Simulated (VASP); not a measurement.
Here is a VASP 6.6.1 calculation.

File INCAR:

```
SYSTEM = SnSe5
PREC = Accurate
ENCUT = 520
EDIFF = 1E-6
ISMEAR = 0
SIGMA = 0.1
LREAL = .False.
LASPH = .True.
NELM = 100
ALGO = Normal
ISIF = 2
LWAVE = .False.
LCHARG = .True.
GGA = PE
LELF = .True.
LVHAR = .True.
NBANDS = 31
```

KPOINTS

```
Automatic mesh
0
Gamma
  3 3 4
  0 0 0
```

Contents of POSCAR:

```
SnSe5
1.0
    6.5932117961      0.0000000000      0.0000000000
   -3.2966058981      5.7098889080      0.0000000000
    0.0000000000      0.0000000000      3.8423131853
Sn Se
1 5
Direct
    0.0000000000      0.0000000000      0.0000000000
    0.6558230446      0.0000000000      0.5000000000
    0.6666666667      0.3333333333      0.0000000000
    0.3441769554      0.3441769554      0.5000000000
    0.0000000000      0.6558230446      0.5000000000
    0.3333333333      0.6666666667      0.0000000000
```

Potentials or basis: VASP PAW PBE potentials, release 64 (Sn_d, Se).

Run with:

```bash
$ cat potpaw_PBE.64/Sn_d/POTCAR potpaw_PBE.64/Se/POTCAR > POTCAR
$ mpirun -np 1 vasp_std > vasp.out
```

(1) Estimate the band gap on the k mesh.

(2) Predict the largest force.

(3) Predict the pressure.

Answers

(1) zero (bands 22 and 23 overlap by 0.34 eV).

(2) 0.010 eV/Å.

(3) -0.1 GPa.

Caveat: the k points lie up to 0.41 Å⁻¹ apart; semilocal functionals underestimate gaps, and a narrow one can read as zero; spin-orbit coupling is left out, which moves the levels of the heavy elements.

A run of the PBE single point behind this (6 atoms in its input) took 26 s on one MPI rank of AMD EPYC 9R45 (Zen 5). The host was shared with other jobs.
